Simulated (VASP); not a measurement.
# OH2 in VASP: single point with PBE+D3(BJ)

Aim: the single point of OH2 with PBE+D3(BJ).

Everything below comes from runs of VASP 6.6.1. Logs are shortened: lines on timing, memory, paths and dates and some standing lists are left out, and cuts for length are marked.

### 1 The cell of the first run

The cell holds a molecule in a box, 3 atoms: a = 14.000 Å, b = 14.500 Å, c = 15.000 Å, α = 90.00°, β = 90.00°, γ = 90.00°.

### 2 Single point, PBE+D3(BJ)

INCAR

```
ALGO     = Normal         # electronic algorithm
EDIFF    = 1E-6           # SCF threshold, eV
ENCUT    = 1000           # plane-wave cutoff, eV
GGA      = PE             # functional
GGA_COMPAT= F            
ISIF     = 2              # what is computed and relaxed
ISMEAR   = 0              # smearing method
ISYM     = 0            
IVDW     = 12             # dispersion correction
LASPH    = T              # aspherical terms in the spheres
LCHARG   = T              # write CHGCAR
LELF     = T              # ELF
LREAL    = F              # projectors in reciprocal space
LVHAR    = T            
LWAVE    = F              # write WAVECAR
NBANDS   = 11             # bands
NELM     = 120            # most SCF steps
NELMDL   = -8           
PREC     = Accurate       # precision mode
SIGMA    = 0.005          # smearing width, eV
```

KPOINTS

```
k-points
0
Gamma
  1 1 1
```

POSCAR

```
H2O
1.0
   14.0000000000      0.0000000000      0.0000000000
    0.0000000000     14.5000000000      0.0000000000
    0.0000000000      0.0000000000     15.0000000000
O H
1 2
Direct
    0.5015706028      0.5213925750      0.5003032802
    0.4455958943      0.4820348598      0.4991661974
    0.5546940187      0.4785039097      0.5008392412
```

Potentials or basis: VASP PAW PBE potentials, release 64 (O_h, H_h).

The run is started by

```console
$ cat potpaw_PBE.64/O_h/POTCAR potpaw_PBE.64/H_h/POTCAR > POTCAR
$ mpirun -np 1 vasp_gam > vasp.out
```

OUTCAR:

```text
EDIFF = 1E-6
   ENCUT = 1000
   GGA = PE
   ISIF = 2
   ISMEAR = 0
   ISYM = 0
   IVDW = 12
   LASPH = T
   LREAL = F
   NELM = 120
   NELMDL = -8
   PREC = Accurate
 IVDW          = 12

 ion  position               nearest neighbor table
   1  0.502  0.521  0.500-   3 0.97   2 0.97
   2  0.446  0.482  0.499-   1 0.97
   3  0.555  0.479  0.501-   1 0.97

IMPORTANT INFORMATION: All symmetrisations will be switched off!
NOSYMM: (Re-)initialisation of all symmetry stuff for point group C_1.

----------------------------------------------------------------------------------------

                                     Primitive cell

  volume of cell :    3045.0000

  direct lattice vectors                    reciprocal lattice vectors
    14.000000000  0.000000000  0.000000000     0.071428571  0.000000000  0.000000000
     0.000000000 14.500000000  0.000000000     0.000000000  0.068965517  0.000000000
     0.000000000  0.000000000 15.000000000     0.000000000  0.000000000  0.066666667

  length of vectors
    14.000000000 14.500000000 15.000000000     0.071428571  0.068965517  0.066666667

  position of ions in fractional coordinates (direct lattice)
     0.501570603  0.521392575  0.500303280
     0.445595894  0.482034860  0.499166197
     0.554694019  0.478503910  0.500839241

  ion indices of the primitive-cell ions
   primitive index   ion index
                 1           1
                 2           2
                 3           3

----------------------------------------------------------------------------------------

 KPOINTS: k-points

Automatic generation of k-mesh.
 Grid dimensions read from file:
 generate k-points for:    1    1    1

 Generating k-lattice:

  Cartesian coordinates                     Fractional coordinates (reciprocal lattice)
     0.071428571  0.000000000  0.000000000     1.000000000  0.000000000  0.000000000
     0.000000000  0.068965517  0.000000000     0.000000000  1.000000000  0.000000000
     0.000000000  0.000000000  0.066666667     0.000000000  0.000000000  1.000000000

  Length of vectors
     0.071428571  0.068965517  0.066666667

  Shift w.r.t. Gamma in fractional coordinates (k-lattice)
     0.000000000  0.000000000  0.000000000

 Subroutine IBZKPT returns following result:
 ===========================================

 Found      1 irreducible k-points:

 Following reciprocal coordinates:
            Coordinates               Weight
  0.000000  0.000000  0.000000      1.000000
   k-points           NKPTS =      1   k-points in BZ     NKDIM =      1   number of bands    NBANDS=     11
   number of dos      NEDOS =    301   number of ions     NIONS =      3
   total plane-waves  NPLWV = ******
   dimension x,y,z NGX =   144 NGY =  150 NGZ =  160
   dimension x,y,z NGXF=   288 NGYF=  300 NGZF=  320
   ions per type =               1   2
   NGX,Y,Z   is equivalent  to a cutoff of  17.10, 17.20, 17.73 a.u.
   NGXF,Y,Z  is equivalent  to a cutoff of  34.20, 34.40, 35.47 a.u.
 SYSTEM =  unknown system
   PREC   = accura    normal or accurate (medium, high low for compatibility)
   ISTART =      0    job   : 0-new  1-cont  2-samecut
   ICHARG =      2    charge: 1-file 2-atom 10-const
   ISPIN  =      1    spin polarized calculation?
   LNONCOLLINEAR =      F non collinear calculations
   LSORBIT =      F    spin-orbit coupling
   LASPH  =      T    aspherical Exc in radial PAW
   ENCUT  = 1000.0 eV  73.50 Ry    8.57 a.u.  36.10 37.39 38.68*2*pi/ulx,y,z
   NELM   =    120;   NELMIN=  2; NELMDL= -8     # of ELM steps
   EDIFF  = 0.1E-05   stopping-criterion for ELM
   LREAL  =      F    real-space projection
   EDIFFG = 0.1E-04   stopping-criterion for IOM
   NSW    =      0    number of steps for IOM
   IBRION =     -1    ionic relax: 0-MD 1-quasi-New 2-CG
   NFREE  =      0    steps in history (QN), initial steepest desc. (CG)
   ISIF   =      2    stress and relaxation
   ISYM   =      0    0-nonsym 1-usesym 2-fastsym
   POTIM  = 0.5000    time-step for ionic-motion
   TEBEG  =    0.0;   TEEND  =   0.0 temperature during run
   PSTRESS=    0.0 pullay stress
   NELECT =       8.0000    total number of electrons
   NUPDOWN=      -1.0000    fix difference up-down
   EMIN   =  10.00;   EMAX   =-10.00  energy-range for DOS
   EFERMI =   0.00;   METHOD = LEGACY
   ISMEAR =     0;   SIGMA  =   0.01  broadening in eV -4-tet -1-fermi 0-gaus
   EFERMI_NEDOS =   21; number of points for ismear=-14 and -15
   IALGO  =     38    algorithm
   IMIX   =      4    mixing-type and parameters
     AMIX     =   0.40;   BMIX     =  1.00
     AMIX_MAG =   1.60;   BMIX_MAG =  1.00
  volume/ion in A,a.u.               =    1015.00      6849.56
  Fermi-wavevector in a.u.,A,eV,Ry     =   0.225896  0.426882  0.694293  0.051029
  Thomas-Fermi vector in A             =   1.013464
   LORBIT       =      0    0 simple, 1 ext, 2 COOP (PROOUT), +10 PAW based schemes
   GGA     = PE    functional components
   LHFCALC =     F    Hartree Fock is set to
   AEXX    =    0.0000 exact exchange contribution
   IVDW    =    12    specifies the selected vdW correction
   LEPSILON=     F    determine dielectric tensor
   LRPA    =     F    only Hartree local field effects (RPA)
 non-spin polarized calculation
 Gauss-broadening in eV      SIGMA  =   0.01
  energy-cutoff  :     1000.00
  volume of cell :     3045.00
 maximum number of plane-waves:    109278
   NGX = 73   NGY = 75   NGZ = 77

 number of electron       7.9999999 magnetization

 Free energy of the ion-electron system (eV)
  ---------------------------------------------------
  ext. energy  EPLUGINS =         0.00000000
  ---------------------------------------------------
  free energy    TOTEN  =       -14.29324692 eV

  energy without entropy =      -14.29324692  energy(sigma->0) =      -14.29324692

 E-fermi :  -7.1046     XC(G=0):  -0.2015

 val. band max:       -7.1941503783   @ k =   0.0000   0.0000   0.0000
 cond. band min:      -0.9449699977   @ k =   0.0000   0.0000   0.0000
 fundamental gap:      6.2491803806
 Fermi energy:        -7.1045543473

 k-point     1 :       0.0000    0.0000    0.0000
  band No.  band energies     occupation
      1     -25.2525      2.00000
      2     -13.0378      2.00000
      3      -9.3058      2.00000
      4      -7.1942      2.00000
      5      -0.9450      0.00000
      6       0.1186      0.00000
      7       0.4202      0.00000
      8       0.5303      0.00000
      9       0.5949      0.00000
     10       0.6708      0.00000
     11       0.7133      0.00000

------------------------ aborting loop because EDIFF is reached ----------------------------------------

 Edisp (eV)   -0.00979

 E8    (eV) :    -0.0023

  FORCE on cell =-STRESS in cart. coord.  units (eV):
  Direction    XX          YY          ZZ          XY          YZ          ZX
  --------------------------------------------------------------------------------------
  -------------------------------------------------------------------------------------
  Total       0.00191    -0.02560    -0.01697    -0.00233    -0.00005     0.00029
  in kB       0.00101    -0.01347    -0.00893    -0.00123    -0.00003     0.00015
  external pressure =       -0.01 kB  Pullay stress =        0.00 kB

 VOLUME and BASIS-vectors are now :
 -----------------------------------------------------------------------------
  energy-cutoff  :     1000.00
  volume of cell :     3045.00
      direct lattice vectors                 reciprocal lattice vectors
    14.000000000  0.000000000  0.000000000     0.071428571  0.000000000  0.000000000
     0.000000000 14.500000000  0.000000000     0.000000000  0.068965517  0.000000000
     0.000000000  0.000000000 15.000000000     0.000000000  0.000000000  0.066666667

 POSITION                                       TOTAL-FORCE (eV/Angst)
 -----------------------------------------------------------------------------------
      7.02199      7.56019      7.50455        -0.002871     -0.003308      0.000369
      6.23834      6.98951      7.48749        -0.010768      0.003179     -0.000355
      7.76572      6.93831      7.51259         0.013639      0.000129     -0.000014
 -----------------------------------------------------------------------------------
    total drift:                                0.000002     -0.000132      0.000671

  FREE ENERGIE OF THE ION-ELECTRON SYSTEM (eV)
  ---------------------------------------------------
  free  energy   TOTEN  =       -14.3030413468 eV

  energy  without entropy=      -14.3030413468  energy(sigma->0) =      -14.30304135
```

stdout:

```text
POSCAR found type information on POSCAR O H
 POSCAR found :  2 types and       3 ions
 scaLAPACK will be used
 LDA part: xc-table for (Slater+PW92), standard interpolation
 POSCAR, INCAR and KPOINTS ok, starting setup
 FFT: planning ... GRIDC
 FFT: planning ... GRID_SOFT
 FFT: planning ... GRID
 WAVECAR not read
 entering main loop
```

Wall time 8.9 min (1 thread of Intel Xeon Platinum 8375C at 2.90GHz (Ice Lake), shared host); peak memory 4.8 GiB.

What came out:

```yaml
Free_energy: -14.3030 eV
Largest_force: 0.014 eV/Å
Gap_between_the_frontier_levels: 6.25 eV
Dispersion_energy_per_atom: -0.003 eV
```

Forces on the atoms (eV/Å):
```
O   -0.003 -0.003  0.000
H   -0.011  0.003  0.000
H    0.014  0.000  0.000
```
